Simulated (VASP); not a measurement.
# NbPtS3 (P6_3/mmc) in VASP: notebook

NbPtS3 is run at these levels: PBE; tasks: single point.

Program: VASP 6.6.1. These are calculated values, not measurements. Logs are shortened: lines on timing, memory, paths and dates and some standing lists are left out, and cuts for length are marked.

### 1 The cell of the first run

It takes space group P6_3/mmc (No. 194, hexagonal). The conventional cell has a = 6.386 Å, b = 6.386 Å, c = 4.983 Å, α = 90.00°, β = 90.00°, γ = 120.00°. Within 3.9 Å of Nb (site symmetry -6m2) lie 12 S at 2.95 to 3.20 Å and 6 Pt at 3.89 Å. Within 3.2 Å of Pt (site symmetry -3m) lie 6 S at 2.45 Å and 2 Pt at 2.49 Å. S (site symmetry mm2) has 2 Pt at 2.45 Å and 6 S at 2.73 to 3.27 Å and 4 Nb at 2.95 to 3.20 Å within 3.3 Å.

### 2 Single point, PBE

INCAR reads:

```
PREC = Accurate
ENCUT = 520
EDIFF = 1E-7
ISMEAR = 0
SIGMA = 0.1
LREAL = F
LASPH = T
NELM = 100
ALGO = Normal
ISIF = 2
LWAVE = F
LCHARG = F
GGA = PE
NBANDS = 52
```

KPOINTS reads:

```
Automatic mesh
0
Gamma
  3 3 4
```

POSCAR reads:

```
NbPtS3
1.0
    6.3863463391      0.0000000000      0.0000000000
   -3.1931731696      5.5307381671      0.0000000000
    0.0000000000      0.0000000000      4.9830468065
Nb Pt S
2 2 6
Direct
    0.3333333333      0.6666666667      0.7500000000
    0.6666666667      0.3333333333      0.2500000000
    0.0000000000      0.0000000000      0.5000000000
    0.0000000000      0.0000000000      0.0000000000
    0.1909910197      0.3819820394      0.2500000000
    0.8090089803      0.1909910197      0.7500000000
    0.8090089803      0.6180179606      0.7500000000
    0.1909910197      0.8090089803      0.2500000000
    0.6180179606      0.8090089803      0.2500000000
    0.3819820394      0.1909910197      0.7500000000
```

Potentials or basis: VASP PAW PBE potentials, release 64 (Nb_sv, Pt, S).

Command:

```bash
$ cat potpaw_PBE.64/Nb_sv/POTCAR potpaw_PBE.64/Pt/POTCAR potpaw_PBE.64/S/POTCAR > POTCAR
$ mpirun -np 1 vasp_std > vasp.out
```

OUTCAR:

```text
PREC = Accurate
   ENCUT = 520
   EDIFF = 1E-7
   ISMEAR = 0
   LREAL = F
   LASPH = T
   NELM = 100
   ISIF = 2
   GGA = PE

 ion  position               nearest neighbor table
   1  0.333  0.667  0.750-
   2  0.667  0.333  0.250-
   3  0.000  0.000  0.500-   9 2.45  10 2.45   6 2.45   8 2.45   7 2.45   5 2.45   4 2.49   4 2.49

   4  0.000  0.000  0.000-   9 2.45  10 2.45   6 2.45   8 2.45   7 2.45   5 2.45   3 2.49   3 2.49

   5  0.191  0.382  0.250-   3 2.45   4 2.45   9 2.73   8 2.73
   6  0.809  0.191  0.750-   3 2.45   4 2.45  10 2.73   7 2.73
   7  0.809  0.618  0.750-   3 2.45   4 2.45  10 2.73   6 2.73
   8  0.191  0.809  0.250-   3 2.45   4 2.45   9 2.73   5 2.73
   9  0.618  0.809  0.250-   3 2.45   4 2.45   8 2.73   5 2.73
  10  0.382  0.191  0.750-   3 2.45   4 2.45   6 2.73   7 2.73

  LATTYP: Found a hexagonal cell.
 ALAT       =     6.3863463391
 C/A-ratio  =     0.7802656702

  Lattice vectors:

 A1 = (   6.3863463391,   0.0000000000,   0.0000000000)
 A2 = (  -3.1931731696,   5.5307381671,   0.0000000000)
 A3 = (   0.0000000000,   0.0000000000,   4.9830468065)

Analysis of symmetry for initial positions (statically):
=====================================================================
 Subroutine PRICEL returns:
 Original cell was already a primitive cell.

 Routine SETGRP: Setting up the symmetry group for a
 hexagonal supercell.

 Subroutine GETGRP returns: Found 24 space group operations
 (whereof 12 operations were pure point group operations)
 out of a pool of 24 trial point group operations.

The static configuration has the point symmetry D_3d.
 The point group associated with its full space group is D_6h.

Analysis of symmetry for dynamics (positions and initial velocities):
=====================================================================
 Subroutine PRICEL returns:
 Original cell was already a primitive cell.

 Routine SETGRP: Setting up the symmetry group for a
 hexagonal supercell.

 Subroutine GETGRP returns: Found 24 space group operations
 (whereof 12 operations were pure point group operations)
 out of a pool of 24 trial point group operations.

The dynamic configuration has the point symmetry D_3d.
 The point group associated with its full space group is D_6h.

 Subroutine INISYM returns: Found 24 space group operations
 (whereof 12 operations are pure point group operations),
 and found     1 'primitive' translations

----------------------------------------------------------------------------------------

                                     Primitive cell

  volume of cell :     176.0072

  direct lattice vectors                    reciprocal lattice vectors
     6.386346339  0.000000000  0.000000000     0.156584054  0.090403846  0.000000000
    -3.193173170  5.530738167  0.000000000     0.000000000  0.180807691  0.000000000
     0.000000000  0.000000000  4.983046806     0.000000000  0.000000000  0.200680435

  length of vectors
     6.386346339  6.386346339  4.983046806     0.180807691  0.180807691  0.200680435

  position of ions in fractional coordinates (direct lattice)
     0.333333333  0.666666667  0.750000000
     0.666666667  0.333333333  0.250000000
     0.000000000  0.000000000  0.500000000
     0.000000000  0.000000000  0.000000000
     0.190991020  0.381982039  0.250000000
     0.809008980  0.190991020  0.750000000
     0.809008980  0.618017961  0.750000000
     0.190991020  0.809008980  0.250000000
     0.618017961  0.809008980  0.250000000
     0.381982039  0.190991020  0.750000000

  ion indices of the primitive-cell ions
   primitive index   ion index
                 1           1
                 2           2
                 3           3
                 4           4
                 5           5
                 6           6
                 7           7
                 8           8
                 9           9
                10          10

----------------------------------------------------------------------------------------

 KPOINTS: Automatic mesh

Automatic generation of k-mesh.
 Grid dimensions read from file:
 generate k-points for:    3    3    4

 Generating k-lattice:

  Cartesian coordinates                     Fractional coordinates (reciprocal lattice)
     0.052194685  0.030134615  0.000000000     0.333333333  0.000000000  0.000000000
     0.000000000  0.060269230  0.000000000     0.000000000  0.333333333  0.000000000
     0.000000000  0.000000000  0.050170109     0.000000000  0.000000000  0.250000000

  Length of vectors
     0.060269230  0.060269230  0.050170109

  Shift w.r.t. Gamma in fractional coordinates (k-lattice)
     0.000000000  0.000000000  0.000000000

 Subroutine IBZKPT returns following result:
 ===========================================

 Found      9 irreducible k-points:

 Following reciprocal coordinates:
            Coordinates               Weight
  0.000000  0.000000  0.000000      1.000000
  0.333333 -0.000000  0.000000      6.000000
  0.333333  0.333333  0.000000      2.000000
  0.000000  0.000000  0.250000      2.000000
  0.333333 -0.000000  0.250000     12.000000
  0.333333  0.333333  0.250000      4.000000
  0.000000  0.000000  0.500000      1.000000
  0.333333 -0.000000  0.500000      6.000000
  0.333333  0.333333  0.500000      2.000000
   k-points           NKPTS =      9   k-points in BZ     NKDIM =      9   number of bands    NBANDS=     52
   number of dos      NEDOS =    301   number of ions     NIONS =     10
   total plane-waves  NPLWV =  92160
   dimension x,y,z NGX =    48 NGY =   48 NGZ =   40
   dimension x,y,z NGXF=    96 NGYF=   96 NGZF=   80
   ions per type =               2   2   6
   NGX,Y,Z   is equivalent  to a cutoff of  12.50, 12.50, 13.34 a.u.
   NGXF,Y,Z  is equivalent  to a cutoff of  24.99, 24.99, 26.69 a.u.
 SYSTEM =  unknown system
   PREC   = accura    normal or accurate (medium, high low for compatibility)
   ISTART =      0    job   : 0-new  1-cont  2-samecut
   ICHARG =      2    charge: 1-file 2-atom 10-const
   ISPIN  =      1    spin polarized calculation?
   LNONCOLLINEAR =      F non collinear calculations
   LSORBIT =      F    spin-orbit coupling
   LASPH  =      T    aspherical Exc in radial PAW
   ENCUT  =  520.0 eV  38.22 Ry    6.18 a.u.  11.87 11.87  9.27*2*pi/ulx,y,z
   NELM   =    100;   NELMIN=  2; NELMDL= -5     # of ELM steps
   EDIFF  = 0.1E-06   stopping-criterion for ELM
   LREAL  =      F    real-space projection
   EDIFFG = 0.1E-05   stopping-criterion for IOM
   NSW    =      0    number of steps for IOM
   IBRION =     -1    ionic relax: 0-MD 1-quasi-New 2-CG
   NFREE  =      0    steps in history (QN), initial steepest desc. (CG)
   ISIF   =      2    stress and relaxation
   ISYM   =      2    0-nonsym 1-usesym 2-fastsym
   POTIM  = 0.5000    time-step for ionic-motion
   TEBEG  =    0.0;   TEEND  =   0.0 temperature during run
   PSTRESS=    0.0 pullay stress
   NELECT =      82.0000    total number of electrons
   NUPDOWN=      -1.0000    fix difference up-down
   EMIN   =  10.00;   EMAX   =-10.00  energy-range for DOS
   EFERMI =   0.00;   METHOD = LEGACY
   ISMEAR =     0;   SIGMA  =   0.10  broadening in eV -4-tet -1-fermi 0-gaus
   EFERMI_NEDOS =   21; number of points for ismear=-14 and -15
   IALGO  =     38    algorithm
   IMIX   =      4    mixing-type and parameters
     AMIX     =   0.40;   BMIX     =  1.00
     AMIX_MAG =   1.60;   BMIX_MAG =  1.00
  volume/ion in A,a.u.               =      17.60       118.78
  Fermi-wavevector in a.u.,A,eV,Ry     =   1.269120  2.398289 21.914427  1.610665
  Thomas-Fermi vector in A             =   2.402178
   LORBIT       =      0    0 simple, 1 ext, 2 COOP (PROOUT), +10 PAW based schemes
   GGA     = PE    functional components
   LHFCALC =     F    Hartree Fock is set to
   AEXX    =    0.0000 exact exchange contribution
   IVDW    =     0    specifies the selected vdW correction
   LEPSILON=     F    determine dielectric tensor
   LRPA    =     F    only Hartree local field effects (RPA)
 non-spin polarized calculation
 Gauss-broadening in eV      SIGMA  =   0.10
  energy-cutoff  :      520.00
  volume of cell :      176.01
 maximum number of plane-waves:      4782
 NGX is ok and might be reduce to    48

 number of electron      81.9999998 magnetization

 Free energy of the ion-electron system (eV)
  ---------------------------------------------------
  ext. energy  EPLUGINS =         0.00000000
  ---------------------------------------------------
  free energy    TOTEN  =       -53.10252147 eV

  energy without entropy =      -53.00363176  energy(sigma->0) =      -53.05307661

 E-fermi :   8.7997     XC(G=0): -11.2975

 val. band max:        8.7724859773   @ k =   0.0000   0.0000   0.0000
 cond. band min:       8.8068809982   @ k =   0.3333  -0.0000   0.2500
 fundamental gap:      0.0343950209
 Fermi energy:         8.7996756646

 k-point     1 :       0.0000    0.0000    0.0000
  band No.  band energies     occupation
      1     -47.5508      2.00000
      2     -47.5502      2.00000
      3     -23.5374      2.00000
      4     -23.5374      2.00000
      5     -23.5347      2.00000
      6     -23.5304      2.00000
[... 44 lines left out ...]
     51      11.3344      0.00000
     52      11.3373      0.00000

 k-point     2 :       0.3333   -0.0000    0.0000
  band No.  band energies     occupation
      1     -47.5507      2.00000
      2     -47.5503      2.00000
      3     -23.5381      2.00000
      4     -23.5366      2.00000
      5     -23.5334      2.00000
      6     -23.5316      2.00000
[... 44 lines left out ...]
     51      11.1452      0.00000
     52      11.2734      0.00000

 k-point     3 :       0.3333    0.3333    0.0000
  band No.  band energies     occupation
      1     -47.5505      2.00000
      2     -47.5505      2.00000
      3     -23.5390      2.00000
      4     -23.5341      2.00000
      5     -23.5341      2.00000
      6     -23.5316      2.00000
[... 44 lines left out ...]
     51      10.4326      0.00000
     52      10.6492      0.00000

 k-point     4 :       0.0000    0.0000    0.2500
  band No.  band energies     occupation
      1     -47.5507      2.00000
      2     -47.5502      2.00000
      3     -23.5361      2.00000
      4     -23.5361      2.00000
      5     -23.5359      2.00000
      6     -23.5315      2.00000
[... 44 lines left out ...]
     51      10.3839      0.00000
     52      11.6189      0.00000

 k-point     5 :       0.3333   -0.0000    0.2500
  band No.  band energies     occupation
      1     -47.5506      2.00000
      2     -47.5503      2.00000
      3     -23.5382      2.00000
      4     -23.5367      2.00000
      5     -23.5352      2.00000
      6     -23.5324      2.00000
[... 44 lines left out ...]
     51      10.4527      0.00000
     52      11.0904      0.00000

 k-point     6 :       0.3333    0.3333    0.2500
  band No.  band energies     occupation
      1     -47.5505      2.00000
      2     -47.5505      2.00000
      3     -23.5374      2.00000
      4     -23.5373      2.00000
      5     -23.5373      2.00000
      6     -23.5304      2.00000
[... 44 lines left out ...]
     51      10.6396      0.00000
     52      10.6396      0.00000

 k-point     7 :       0.0000    0.0000    0.5000
  band No.  band energies     occupation
      1     -47.5504      2.00000
      2     -47.5504      2.00000
      3     -23.5359      2.00000
      4     -23.5359      2.00000
      5     -23.5335      2.00000
      6     -23.5335      2.00000
[... 44 lines left out ...]
     51      10.4772      0.00000
     52      10.4772      0.00000

 k-point     8 :       0.3333   -0.0000    0.5000
  band No.  band energies     occupation
      1     -47.5504      2.00000
      2     -47.5504      2.00000
      3     -23.5390      2.00000
      4     -23.5390      2.00000
      5     -23.5335      2.00000
      6     -23.5335      2.00000
[... 44 lines left out ...]
     51      10.7747      0.00000
     52      10.7747      0.00000

 k-point     9 :       0.3333    0.3333    0.5000
  band No.  band energies     occupation
      1     -47.5504      2.00000
      2     -47.5504      2.00000
      3     -23.5398      2.00000
      4     -23.5398      2.00000
      5     -23.5337      2.00000
      6     -23.5337      2.00000
[... 44 lines left out ...]
     51      11.0676      0.00000
     52      11.0676      0.00000

------------------------ aborting loop because EDIFF is reached ----------------------------------------

  FORCE on cell =-STRESS in cart. coord.  units (eV):
  Direction    XX          YY          ZZ          XY          YZ          ZX
  --------------------------------------------------------------------------------------
  -------------------------------------------------------------------------------------
  Total       -0.1764709     -0.1764709     -0.1204468      0.0000000     -0.0000000      0.0000000
  in kB       -1.6063983     -1.6063983     -1.0964158      0.0000000     -0.0000000      0.0000000
  external PRESSURE =      -1.4364041 kB  Pullay stress =       0.0000000 kB

 VOLUME and BASIS-vectors are now :
 -----------------------------------------------------------------------------
  energy-cutoff  :      520.00
  volume of cell :      176.01
      direct lattice vectors                 reciprocal lattice vectors
     6.386346339  0.000000000  0.000000000     0.156584054  0.090403846  0.000000000
    -3.193173170  5.530738167  0.000000000     0.000000000  0.180807691  0.000000000
     0.000000000  0.000000000  4.983046806     0.000000000  0.000000000  0.200680435

 POSITION                                       TOTAL-FORCE (eV/Angst)
 -----------------------------------------------------------------------------------
     -0.00000      3.68716      3.73729         0.000000     -0.000000     -0.000000
      3.19317      1.84358      1.24576         0.000000      0.000000     -0.000000
      0.00000      0.00000      2.49152         0.000000      0.000000     -0.000000
      0.00000      0.00000      0.00000         0.000000      0.000000     -0.000000
     -0.00000      2.11264      1.24576         0.000000     -0.015608      0.000000
      4.55674      1.05632      3.73729         0.013517     -0.007804      0.000000
      3.19317      3.41810      3.73729        -0.000000      0.015608     -0.000000
     -1.36357      4.47442      1.24576        -0.013517      0.007804     -0.000000
      1.36357      4.47442      1.24576         0.013517      0.007804     -0.000000
      1.82960      1.05632      3.73729        -0.013517     -0.007804      0.000000
 -----------------------------------------------------------------------------------
    total drift:                                0.000000     -0.000000      0.000000

  FREE ENERGIE OF THE ION-ELECTRON SYSTEM (eV)
  ---------------------------------------------------
  free  energy   TOTEN  =       -53.1025214664 eV

  energy  without entropy=      -53.0036317550  energy(sigma->0) =      -53.05307661
```

Run time: 4.1 min. Hardware: 1 thread of Intel Xeon Platinum 8259CL at 2.50GHz (Skylake/Cascade Lake), shared host; peak memory 0.32 GiB.

What came out:

```
Free energy            : -53.1025 eV
Pressure               : -0.1 GPa
Largest force          : 0.016 eV/Å
Band gap on the k mesh : zero (bands 41 and 42 overlap by 0.56 eV)
```

Forces in eV/Å, atoms in the order of the input:
```
Nb   0.000  0.000  0.000
Nb   0.000  0.000  0.000
Pt   0.000  0.000  0.000
Pt   0.000  0.000  0.000
S    0.000 -0.016  0.000
S    0.014 -0.008  0.000
S    0.000  0.016  0.000
S   -0.014  0.008  0.000
S    0.014  0.008  0.000
S   -0.014 -0.008  0.000
```

Caveat: the k points lie up to 0.38 Å⁻¹ apart, too coarse for converged energies and pressures of a metal; spin-orbit coupling is left out, which moves the levels of the heavy elements.

### 3 Single point, PBE

INCAR reads:

```
SYSTEM = NbPtS3
PREC = Accurate
ENCUT = 520
EDIFF = 1E-7
ISMEAR = 0
SIGMA = 0.1
LREAL = .FALSE.
LASPH = .TRUE.
NELM = 80
ALGO = Normal
ISIF = 2
LWAVE = .FALSE.
LCHARG = .FALSE.
GGA = PE
NBANDS = 52
```

KPOINTS reads:

```
Automatic mesh
0
G
  6 6 8
  0 0 0
```

POSCAR reads:

```
NbPtS3
1.0
    6.3910200513      0.0000000000      0.0000000000
   -3.1955100257      5.5347857205      0.0000000000
    0.0000000000      0.0000000000      4.9732650387
Nb Pt S
2 2 6
Direct
    0.3333333333      0.6666666667      0.7500000000
    0.6666666667      0.3333333333      0.2500000000
    0.0000000000      0.0000000000      0.5000000000
    0.0000000000      0.0000000000      0.0000000000
    0.1914811300      0.3829622599      0.2500000000
    0.8085188700      0.1914811300      0.7500000000
    0.8085188700      0.6170377401      0.7500000000
    0.1914811300      0.8085188700      0.2500000000
    0.6170377401      0.8085188700      0.2500000000
    0.3829622599      0.1914811300      0.7500000000
```

Potentials or basis: VASP PAW PBE potentials, release 64 (Nb_sv, Pt, S).

Command:

```bash
$ cat potpaw_PBE.64/Nb_sv/POTCAR potpaw_PBE.64/Pt/POTCAR potpaw_PBE.64/S/POTCAR > POTCAR
$ mpirun -np 1 vasp_std > vasp.out
```

Wall time 14 min (1 thread of Intel Xeon Platinum 8259CL at 2.50GHz (Skylake/Cascade Lake), shared host); peak memory 0.46 GiB.

Results (log left out):

* Free energy: -53.1786 eV
* Pressure: -0.2 GPa
* Largest force: 0.026 eV/Å
* Band gap on the k mesh: zero (bands 41 and 42 overlap by 0.70 eV)

Forces in eV/Å, atoms in the order of the input:
```
Nb   0.000  0.000  0.000
Nb   0.000  0.000  0.000
Pt   0.000  0.000  0.000
Pt   0.000  0.000  0.000
S    0.000 -0.026  0.000
S    0.023 -0.013  0.000
S    0.000  0.026  0.000
S   -0.023  0.013  0.000
S    0.023  0.013  0.000
S   -0.023 -0.013  0.000
```

Levels at points of the mesh, in eV from the Fermi level:
| k point | band 37 | band 38 | band 39 | band 40 | band 41 | band 42 | band 43 | band 44 | band 45 | band 46 |
| --- | --- | --- | --- | --- | --- | --- | --- | --- | --- | --- |
| (0.00, 0.00, 0.00) | -1.00 | -1.00 | -0.84 | -0.48 | -0.20 | -0.20 | -0.02 | -0.01 | 0.19 | 0.19 |
| (0.50, 0.00, 0.00) | -1.29 | -1.19 | -1.08 | -0.98 | -0.55 | -0.31 | 0.26 | 0.75 | 1.11 | 1.25 |
| (0.00, 0.00, 0.50) | -1.22 | -1.22 | -0.15 | -0.15 | 0.06 | 0.06 | 0.06 | 0.06 | 0.33 | 0.33 |
| (0.50, 0.00, 0.50) | -1.23 | -1.23 | -0.81 | -0.81 | 0.06 | 0.06 | 0.11 | 0.11 | 0.50 | 0.50 |

Caveat: spin-orbit coupling is left out, which moves the levels of the heavy elements.

(Continued in part 2 of 3.)

The gap in the log of VASP goes by the Fermi energy; the results here count the filled bands.